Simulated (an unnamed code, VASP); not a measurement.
# Two plane-wave programs on C

Contents of INCAR:

```
SYSTEM = C
ALGO = Normal
EDIFF = 1E-7
ENCUT = 520
GGA = CA
ISIF = 2
ISMEAR = 0
LASPH = .True.
LCHARG = .False.
LREAL = .False.
LWAVE = .False.
NBANDS = 26
NELM = 100
PREC = Accurate
SIGMA = 0.05
```

File KPOINTS:

```
k-points
0
Gamma
  12 12 4
  0 0 0
```

File POSCAR:

```
C
1.0
    2.4606208111      0.0000000000      0.0000000000
   -1.2303104055      2.1309601315      0.0000000000
    0.0000000000      0.0000000000      8.4056584863
C
8
Direct
    0.0000000000      0.0000000000      0.0914756587
    0.0000000000      0.0000000000      0.5914756587
    0.0000000000      0.0000000000      0.4085243413
    0.0000000000      0.0000000000      0.9085243413
    0.3333333333      0.6666666667      0.1566801912
    0.6666666667      0.3333333333      0.6566801912
    0.3333333333      0.6666666667      0.3433198088
    0.6666666667      0.3333333333      0.8433198088
```

Input for the unnamed code:

```yaml
crystal:
  lattice:
    - [2.4606208111, 0.0, 0.0]
    - [-1.2303104055, 2.1309601315, 0.0]
    - [0.0, 0.0, 8.4056584863]
  atoms:
    - { symbol: C, position: [0.0, 0.0, 0.0914756587] }
    - { symbol: C, position: [0.0, 0.0, 0.5914756587] }
    - { symbol: C, position: [0.0, 0.0, 0.4085243413] }
    - { symbol: C, position: [0.0, 0.0, 0.9085243413] }
    - { symbol: C, position: [0.3333333333, 0.6666666667, 0.1566801912] }
    - { symbol: C, position: [0.6666666667, 0.3333333333, 0.6566801912] }
    - { symbol: C, position: [0.3333333333, 0.6666666667, 0.3433198088] }
    - { symbol: C, position: [0.6666666667, 0.3333333333, 0.8433198088] }
basis:
  ecutwfc: 520.0
kpoints:
  mp_grid: { grid: [12, 12, 4] }
hamiltonian:
  xc: lda
  pseudopotentials: { kind: paw, paw: { folder: soft_1 } }
scf:
  occupations: { method: gaussian, width: 0.05 }
output:
  forces: true
  stress: true
  eigenvalues: true
```

Change from the starting cell: mode 21 frozen in at -0.012 Å, strain +e along z and -e/2 along x and y +0.0233.

Alike in both runs: task single point; functional LDA; k mesh 12 × 12 × 4; occupations gaussian, width 0.05 eV; no spin polarisation.

|  | VASP | unnamed code |
| --- | --- | --- |
| version | VASP 6.6.1 | unnamed code |
| potentials or method | VASP PAW LDA potentials, release 64 (C), cutoff 520 eV | scalar-relativistic, plane waves, PAW |
| valence electrons in the cell | 32 | 32 |

The unnamed code gave:

```
gap on the k mesh at the Fermi level (eV)                     : 4.41
least direct gap on the mesh (eV)                             : 4.76
pressure (GPa)                                                : 0.2
traceless stress, the component that is largest in VASP (GPa) : -28.86
rms of the force components (eV/Å)                            : 0.425
```

**Question.** Which values does VASP return?

**Answer.** gap on the k mesh at the Fermi level (eV): 4.40; least direct gap on the mesh (eV): 4.76; pressure (GPa): 1.9; traceless stress, the component that is largest in VASP (GPa): -28.90; rms of the force components (eV/Å): 0.418.

LDA's correlation is that of Perdew and Zunger in VASP and of Perdew and Wang (1992) in the unnamed code. Atom by atom the forces differ by 0.007 eV/Å (rms over components).

Run times:

|  | unnamed code | VASP |
| --- | --- | --- |
| wall time | 4.3 s | not given |
| run on | 2 threads | 1 core |
| processor | Arm Neoverse N1 | Intel Xeon Platinum 8259CL (Skylake/Cascade Lake) |
| launch command | `dft run input.yaml --threads 2 --pin off --max-ram 4096MiB --backend cpu --events-out ev --progress --plain --runs-dir out` | `mpirun -np 1 vasp_std > vasp.out` |

Each run was timed once on a host shared with other jobs, which can slow it. A time includes anything else that the run computed. The unnamed code was a development build. These times show the scale of the cost.
